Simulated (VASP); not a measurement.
# CdGeAs2 (I-42d) in VASP: notebook

Aim: see how the results for CdGeAs2 move with the level of theory and the settings. Levels: PBE, LDA, PBEsol. Tasks: single point.

Everything below comes from runs of VASP 6.6.1. Logs are shortened: lines on timing, memory, paths and dates and some standing lists are left out, and cuts for length are marked.

## 1. The cell of the first run

It takes space group I-42d (No. 122, tetragonal). The conventional cell has a = 5.980 Å, b = 5.980 Å, c = 11.304 Å, α = 90.00°, β = 90.00°, γ = 90.00°. Within 3.5 Å of Cd (site symmetry -4) lie 4 As at 2.65 Å. Ge (site symmetry -4) has 4 As at 2.45 Å within 3.2 Å. Within 3.2 Å of As (site symmetry 2) lie 2 Ge at 2.45 Å and 2 Cd at 2.65 Å.

## 2. Single point, PBE, non-collinear spin, zero start, spin-orbit coupling

INCAR reads:

```
ALGO = Normal
EDIFF = 1E-6
ENCUT = 520
GGA = PE
GGA_COMPAT = False
ISIF = 2
ISMEAR = -1
KPAR = 4
LASPH = True
LCHARG = False
LNONCOLLINEAR = True
LORBIT = 11
LORBMOM = True
LREAL = False
LSORBIT = True
LWAVE = False
MAGMOM = 0 0 0 0 0 0 0 0 0 0 0 0 0 0 0 0 0 0 0 0 0 0 0 0
NBANDS = 90
NELM = 150
PREC = Accurate
SIGMA = 0.02
```

KPOINTS reads:

```
k-points
0
Gamma
  6 6 6
```

POSCAR reads:

```
CdGeAs2
1.0
   -2.9901045680      2.9901045680      5.6519089573
    2.9901045680     -2.9901045680      5.6519089573
    2.9901045680      2.9901045680     -5.6519089573
Cd Ge As
2 2 4
Direct
    0.2500000000      0.7500000000      0.5000000000
    0.5000000000      0.5000000000      0.0000000000
    0.0000000000      0.0000000000      0.0000000000
    0.7500000000      0.2500000000      0.5000000000
    0.8750000000      0.3463376711      0.9713376711
    0.6536623289      0.6250000000      0.5286623289
    0.3750000000      0.9036623289      0.0286623289
    0.0963376711      0.1250000000      0.4713376711
```

Potentials or basis: VASP PAW PBE potentials, release 64 (Cd, Ge_d, As).

Command:

```sh
$ cat potpaw_PBE.64/Cd/POTCAR potpaw_PBE.64/Ge_d/POTCAR potpaw_PBE.64/As/POTCAR > POTCAR
$ mpirun -np 4 vasp_ncl > vasp.out
```

OUTCAR:

```text
EDIFF = 1E-6
   ENCUT = 520
   GGA = PE
   ISIF = 2
   ISMEAR = -1
   LASPH = True
   LNONCOLLINEAR = True
   LORBIT = 11
   LREAL = False
   LSORBIT = True
   NELM = 150
   PREC = Accurate

 ion  position               nearest neighbor table
   1  0.250  0.750  0.500-   6 2.65   5 2.65   8 2.65   7 2.65
   2  0.500  0.500  0.000-   7 2.65   8 2.65   6 2.65   5 2.65
   3  0.000  0.000  0.000-   6 2.45   7 2.45   5 2.45   8 2.45
   4  0.750  0.250  0.500-   6 2.45   7 2.45   5 2.45   8 2.45
   5  0.875  0.346  0.971-   3 2.45   4 2.45   1 2.65   2 2.65
   6  0.654  0.625  0.529-   3 2.45   4 2.45   1 2.65   2 2.65
   7  0.375  0.904  0.029-   3 2.45   4 2.45   2 2.65   1 2.65
   8  0.096  0.125  0.471-   3 2.45   4 2.45   2 2.65   1 2.65

  LATTYP: Found a body centered tetragonal cell.
 ALAT       =     5.9802091360
 C/A-ratio  =     1.8902044490

  Lattice vectors:

 A1 = (  -2.9901045680,   2.9901045680,   5.6519089573)
 A2 = (   2.9901045680,  -2.9901045680,   5.6519089573)
 A3 = (   2.9901045680,   2.9901045680,  -5.6519089573)

Analysis of symmetry for initial positions (statically):
=====================================================================
 Subroutine PRICEL returns:
 Original cell was already a primitive cell.

 Routine SETGRP: Setting up the symmetry group for a
 body centered tetragonal supercell.

 Subroutine GETGRP returns: Found  8 space group operations
 (whereof  4 operations were pure point group operations)
 out of a pool of 16 trial point group operations.

The static configuration has the point symmetry S_4 .
 The point group associated with its full space group is D_2d.

Analysis of symmetry for dynamics (positions and initial velocities):
=====================================================================
 Subroutine PRICEL returns:
 Original cell was already a primitive cell.

 Routine SETGRP: Setting up the symmetry group for a
 body centered tetragonal supercell.

 Subroutine GETGRP returns: Found  8 space group operations
 (whereof  4 operations were pure point group operations)
 out of a pool of 16 trial point group operations.

The dynamic configuration has the point symmetry S_4 .
 The point group associated with its full space group is D_2d.

Analysis of structural, dynamic, and magnetic symmetry:
=====================================================================
 Subroutine PRICEL returns:
 Original cell was already a primitive cell.

 Routine SETGRP: Setting up the symmetry group for a
 body centered tetragonal supercell.

 Subroutine GETGRP returns: Found  8 space group operations
 (whereof  4 operations were pure point group operations)
 out of a pool of 16 trial point group operations.

The overall configuration has the point symmetry S_4 .
 The point group associated with its full space group is D_2d.

 Subroutine INISYM returns: Found  8 space group operations
 (whereof  4 operations are pure point group operations),
 and found     1 'primitive' translations

----------------------------------------------------------------------------------------

                                     Primitive cell

  volume of cell :     202.1287

  direct lattice vectors                    reciprocal lattice vectors
    -2.990104568  2.990104568  5.651908957     0.000000000  0.167218232  0.088465685
     2.990104568 -2.990104568  5.651908957     0.167218232  0.000000000  0.088465685
     2.990104568  2.990104568 -5.651908957     0.167218232  0.167218232  0.000000000

  length of vectors
     7.058719821  7.058719821  7.058719821     0.189177469  0.189177469  0.236482292

  position of ions in fractional coordinates (direct lattice)
     0.250000000  0.750000000  0.500000000
     0.500000000  0.500000000  0.000000000
     0.000000000  0.000000000  0.000000000
     0.750000000  0.250000000  0.500000000
     0.875000000  0.346337671  0.971337671
     0.653662329  0.625000000  0.528662329
     0.375000000  0.903662329  0.028662329
     0.096337671  0.125000000  0.471337671
[... 2240 lines left out ...]
  -------------------------------------------------------------------------------------
  Total        3.1040211      3.1040211      3.0744636      0.0000000     -0.0000000      0.0000000
  in kB       24.6040921     24.6040921     24.3698042      0.0000000     -0.0000000      0.0000000
  external PRESSURE =      24.5259961 kB  Pullay stress =       0.0000000 kB

 VOLUME and BASIS-vectors are now :
 -----------------------------------------------------------------------------
  energy-cutoff  :      520.00
  volume of cell :      202.13
      direct lattice vectors                 reciprocal lattice vectors
    -2.990104568  2.990104568  5.651908957     0.000000000  0.167218232  0.088465685
     2.990104568 -2.990104568  5.651908957     0.167218232  0.000000000  0.088465685
     2.990104568  2.990104568 -5.651908957     0.167218232  0.167218232  0.000000000

 POSITION                                       TOTAL-FORCE (eV/Angst)
 -----------------------------------------------------------------------------------
      2.99010     -0.00000      2.82595         0.000000      0.000000     -0.000000
      0.00000      0.00000      5.65191         0.000000      0.000000     -0.000000
      0.00000      0.00000      0.00000         0.000000      0.000000     -0.000000
     -0.00000      2.99010      2.82595         0.000000      0.000000      0.000000
      1.32365      4.48516      1.41298         0.131168      0.000000      0.000000
      1.49505      1.66646      4.23893         0.000000     -0.131168     -0.000000
      1.66646     -1.49505      7.06489        -0.131168      0.000000     -0.000000
      1.49505      1.32365     -1.41298         0.000000      0.131168      0.000000
 -----------------------------------------------------------------------------------
    total drift:                                0.000002      0.000002      0.000002

  FREE ENERGIE OF THE ION-ELECTRON SYSTEM (eV)
  ---------------------------------------------------
  free  energy   TOTEN  =       -30.0274426253 eV

  energy  without entropy=      -30.0273934676  energy(sigma->0) =      -30.02741805

 orbital moment (x)

 # of ion     p       d       tot
 ----------------------------------------
  1         0.000  -0.000  -0.000
  2         0.000  -0.000  -0.000
  3        -0.000   0.000  -0.000
  4        -0.000  -0.000  -0.000
  5         0.000   0.000   0.000
  6         0.000  -0.000   0.000
  7        -0.000  -0.000  -0.000
  8        -0.000  -0.000  -0.000
 ----------------------------------------
            0.000  -0.000  -0.000

 orbital moment (y)

 # of ion     p       d       tot
 ----------------------------------------
  1        -0.000   0.000   0.000
  2        -0.000   0.000   0.000
  3         0.000  -0.000   0.000
  4         0.000  -0.000   0.000
  5         0.000   0.000   0.000
  6         0.000   0.000   0.000
  7         0.000   0.000   0.000
  8        -0.000  -0.000  -0.000
 ----------------------------------------
            0.000   0.000   0.000

 orbital moment (z)

 # of ion     p       d       tot
 ----------------------------------------
  1         0.000   0.000   0.000
  2        -0.000  -0.000  -0.000
  3        -0.000   0.000   0.000
  4         0.000  -0.000  -0.000
  5         0.000   0.000   0.000
  6         0.000   0.000   0.000
  7        -0.000  -0.000  -0.000
  8        -0.000   0.000  -0.000
 ----------------------------------------
            0.000  -0.000  -0.000

 Spin-Orbit-Coupling matrix elements

 Ion:    1  E_soc:     -0.0607731
 l=   1
     0.0000000    -0.0029862    -0.0030843
    -0.0029862     0.0000000    -0.0029862
    -0.0030843    -0.0029862     0.0000000
 l=   2
     0.0000000    -0.0014088     0.0000000    -0.0014088    -0.0056863
    -0.0014088     0.0000000    -0.0042822    -0.0014146    -0.0014236
     0.0000000    -0.0042822     0.0000000    -0.0042822     0.0000000
    -0.0014088    -0.0014146    -0.0042822     0.0000000    -0.0014236
    -0.0056863    -0.0014236     0.0000000    -0.0014236     0.0000000
 l=   3
     0.0000000     0.0000000     0.0000000     0.0000000     0.0000000     0.0000000     0.0000000
     0.0000000     0.0000000     0.0000000     0.0000000     0.0000000     0.0000000     0.0000000
     0.0000000     0.0000000     0.0000000     0.0000000     0.0000000     0.0000000     0.0000000
     0.0000000     0.0000000     0.0000000     0.0000000     0.0000000     0.0000000     0.0000000
[... 129 lines left out ...]
 l=   2
     0.0000000    -0.0000030     0.0000000    -0.0000036    -0.0000043
    -0.0000030     0.0000000    -0.0000040    -0.0000031    -0.0000011
     0.0000000    -0.0000040     0.0000000    -0.0000029     0.0000000
    -0.0000036    -0.0000031    -0.0000029     0.0000000    -0.0000008
    -0.0000043    -0.0000011     0.0000000    -0.0000008     0.0000000
 l=   3
     0.0000000     0.0000000     0.0000000     0.0000000     0.0000000     0.0000000     0.0000000
     0.0000000     0.0000000     0.0000000     0.0000000     0.0000000     0.0000000     0.0000000
     0.0000000     0.0000000     0.0000000     0.0000000     0.0000000     0.0000000     0.0000000
     0.0000000     0.0000000     0.0000000     0.0000000     0.0000000     0.0000000     0.0000000
     0.0000000     0.0000000     0.0000000     0.0000000     0.0000000     0.0000000     0.0000000
     0.0000000     0.0000000     0.0000000     0.0000000     0.0000000     0.0000000     0.0000000
     0.0000000     0.0000000     0.0000000     0.0000000     0.0000000     0.0000000     0.0000000

 total charge

# of ion       s       p       d       tot
------------------------------------------
    1        0.493   0.351   9.512  10.356
    2        0.493   0.351   9.512  10.356
    3        1.130   1.153  10.056  12.339
    4        1.130   1.153  10.056  12.339
    5        1.231   1.528   0.031   2.790
    6        1.231   1.528   0.031   2.790
    7        1.231   1.528   0.031   2.790
    8        1.231   1.528   0.031   2.790
--------------------------------------------------
tot          8.170   9.119  39.262  56.551

 magnetization (x)

# of ion       s       p       d       tot
------------------------------------------
    1        0.000  -0.000   0.000  -0.000
    2        0.000  -0.000   0.000  -0.000
    3        0.000   0.000  -0.000   0.000
    4        0.000   0.000   0.000   0.000
    5        0.000  -0.000  -0.000  -0.000
    6        0.000  -0.000  -0.000  -0.000
    7       -0.000   0.000   0.000   0.000
    8        0.000   0.000   0.000   0.000
--------------------------------------------------
tot          0.000  -0.000   0.000   0.000

 magnetization (y)

# of ion       s       p       d       tot
------------------------------------------
    1        0.000   0.000  -0.000  -0.000
    2        0.000   0.000   0.000   0.000
    3        0.000   0.000  -0.000  -0.000
    4       -0.000   0.000   0.000  -0.000
    5       -0.000   0.000  -0.000   0.000
    6        0.000  -0.000  -0.000  -0.000
    7       -0.000   0.000   0.000   0.000
    8       -0.000   0.000   0.000   0.000
--------------------------------------------------
tot         -0.000   0.000  -0.000   0.000

 magnetization (z)

# of ion       s       p       d       tot
------------------------------------------
    1       -0.000  -0.000   0.000  -0.000
    2        0.000   0.000  -0.000   0.000
    3        0.000   0.000  -0.000   0.000
    4       -0.000  -0.000   0.000  -0.000
    5        0.000   0.000   0.000   0.000
    6        0.000  -0.000  -0.000  -0.000
    7        0.000   0.000   0.000   0.000
    8        0.000   0.000   0.000   0.000
--------------------------------------------------
tot          0.000   0.000   0.000   0.000
```

Run time: 10 min. Hardware: 4 MPI ranks of Intel Xeon Platinum 8488C (Sapphire Rapids), shared host; peak memory 1.7 GiB.

Results:

```yaml
Free_energy: -30.0274 eV
Pressure: 2.5 GPa
Largest_force: 0.131 eV/Å
Net_moment: 0.00 μB per cell
Valence_electrons_inside_the_program's_atomic_spheres: Cd 10.36; Ge 12.34; As 2.79
```

Forces in eV/Å, atoms in the order of the input:
```
Cd   0.000  0.000  0.000
Cd   0.000  0.000  0.000
Ge   0.000  0.000  0.000
Ge   0.000  0.000  0.000
As   0.131  0.000  0.000
As   0.000 -0.131  0.000
As  -0.131  0.000  0.000
As   0.000  0.131  0.000
```

Moments on the atoms (μB; x, y, z):
```
Cd  0.00 0.00 0.00
Cd  0.00 0.00 0.00
Ge  0.00 0.00 0.00
Ge  0.00 0.00 0.00
As  0.00 0.00 0.00
As  0.00 0.00 0.00
As  0.00 0.00 0.00
As  0.00 0.00 0.00
```

## 3. Single point, LDA

This run uses another cell than the first one, of 24.22 Å³/atom.

INCAR reads:

```
ALGO = Normal
EDIFF = 1E-6
ENCUT = 520
ISIF = 2
ISMEAR = -1
LASPH = T
LCHARG = F
LREAL = F
LWAVE = F
NBANDS = 46
NELM = 60
PREC = Accurate
SIGMA = 0.02
```

KPOINTS is that of step 2.

POSCAR reads:

```
CdGeAs2
1.0
   -2.9369628107      2.9369628107      5.6152499099
    2.9369628107     -2.9369628107      5.6152499099
    2.9369628107      2.9369628107     -5.6152499099
Cd Ge As
2 2 4
Direct
    0.2500000000      0.7500000000      0.5000000000
    0.5000000000      0.5000000000      0.0000000000
    0.0000000000      0.0000000000      0.0000000000
    0.7500000000      0.2500000000      0.5000000000
    0.8750000000      0.3510022327      0.9760022327
    0.6489977673      0.6250000000      0.5239977673
    0.3750000000      0.8989977673      0.0239977673
    0.1010022327      0.1250000000      0.4760022327
```

Potentials or basis: VASP PAW LDA potentials, release 64 (Cd, Ge_d, As).

Command:

```sh
$ cat potpaw_LDA.64/Cd/POTCAR potpaw_LDA.64/Ge_d/POTCAR potpaw_LDA.64/As/POTCAR > POTCAR
$ mpirun -np 1 vasp_std > vasp.out
```

OUTCAR:

```text
EDIFF = 1E-6
   ENCUT = 520
   ISIF = 2
   ISMEAR = -1
   LASPH = T
   LREAL = F
   NELM = 60
   PREC = Accurate

 ion  position               nearest neighbor table
   1  0.250  0.750  0.500-   5 2.59   6 2.59   8 2.59   7 2.59
   2  0.500  0.500  0.000-   8 2.59   5 2.59   7 2.59   6 2.59
   3  0.000  0.000  0.000-   5 2.43   7 2.43   8 2.43   6 2.43
   4  0.750  0.250  0.500-   5 2.43   6 2.43   8 2.43   7 2.43
   5  0.875  0.351  0.976-   3 2.43   4 2.43   1 2.59   2 2.59
   6  0.649  0.625  0.524-   4 2.43   3 2.43   1 2.59   2 2.59
   7  0.375  0.899  0.024-   3 2.43   4 2.43   2 2.59   1 2.59
   8  0.101  0.125  0.476-   3 2.43   4 2.43   2 2.59   1 2.59

  LATTYP: Found a body centered tetragonal cell.
 ALAT       =     5.8739256214
 C/A-ratio  =     1.9119240766

  Lattice vectors:

 A1 = (  -2.9369628107,   2.9369628107,   5.6152499099)
 A2 = (   2.9369628107,  -2.9369628107,   5.6152499099)
 A3 = (   2.9369628107,   2.9369628107,  -5.6152499099)

Analysis of symmetry for initial positions (statically):
=====================================================================
[... 195 lines left out ...]
      1     -21.8445      2.00000
      2     -21.8445      2.00000
      3     -21.8445      2.00000
      4     -21.8400      2.00000
      5     -21.8368      2.00000
      6     -21.8368      2.00000
[... 1165 lines left out ...]
     45       7.5313      0.00000
     46       8.0584      0.00000

 [... further k-points ...]

------------------------ aborting loop because EDIFF is reached ----------------------------------------

  FORCE on cell =-STRESS in cart. coord.  units (eV):
  Direction    XX          YY          ZZ          XY          YZ          ZX
  --------------------------------------------------------------------------------------
  -------------------------------------------------------------------------------------
  Total        0.4300100      0.4300100      0.3807433      0.0000000      0.0000000      0.0000000
  in kB        3.5560114      3.5560114      3.1485953      0.0000000      0.0000000      0.0000000
  external PRESSURE =       3.4202060 kB  Pullay stress =       0.0000000 kB

 VOLUME and BASIS-vectors are now :
 -----------------------------------------------------------------------------
  energy-cutoff  :      520.00
  volume of cell :      193.74
      direct lattice vectors                 reciprocal lattice vectors
    -2.936962811  2.936962811  5.615249910     0.000000000  0.170243899  0.089043232
     2.936962811 -2.936962811  5.615249910     0.170243899  0.000000000  0.089043232
     2.936962811  2.936962811 -5.615249910     0.170243899  0.170243899  0.000000000

 POSITION                                       TOTAL-FORCE (eV/Angst)
 -----------------------------------------------------------------------------------
      2.93696     -0.00000      2.80762         0.000000     -0.000000      0.000000
      0.00000      0.00000      5.61525         0.000000     -0.000000      0.000000
      0.00000      0.00000      0.00000         0.000000     -0.000000     -0.000000
     -0.00000      2.93696      2.80762         0.000000     -0.000000      0.000000
      1.32752      4.40544      1.40381        -0.015037     -0.000000     -0.000000
      1.46848      1.60944      4.21144         0.000000      0.015037      0.000000
      1.60944     -1.46848      7.01906         0.015037     -0.000000      0.000000
      1.46848      1.32752     -1.40381         0.000000     -0.015037     -0.000000
 -----------------------------------------------------------------------------------
    total drift:                               -0.000004     -0.000004     -0.000004

  FREE ENERGIE OF THE ION-ELECTRON SYSTEM (eV)
  ---------------------------------------------------
  free  energy   TOTEN  =       -35.3954852710 eV

  energy  without entropy=      -35.3954457385  energy(sigma->0) =      -35.39546550
```

It took 6.2 min on 1 thread of Intel Xeon Platinum 8488C (Sapphire Rapids), shared host; peak memory 0.46 GiB.

What came out:

* Free energy: -35.3955 eV
* Pressure: 0.3 GPa
* Largest force: 0.015 eV/Å
* Band gap on the k mesh: 0.20 eV

Forces on the atoms (eV/Å):
```
Cd   0.000  0.000  0.000
Cd   0.000  0.000  0.000
Ge   0.000  0.000  0.000
Ge   0.000  0.000  0.000
As  -0.015  0.000  0.000
As   0.000  0.015  0.000
As   0.015  0.000  0.000
As   0.000 -0.015  0.000
```

Caveat: semilocal functionals underestimate gaps, and a narrow one can read as zero.

(Continued in part 2 of 2.)
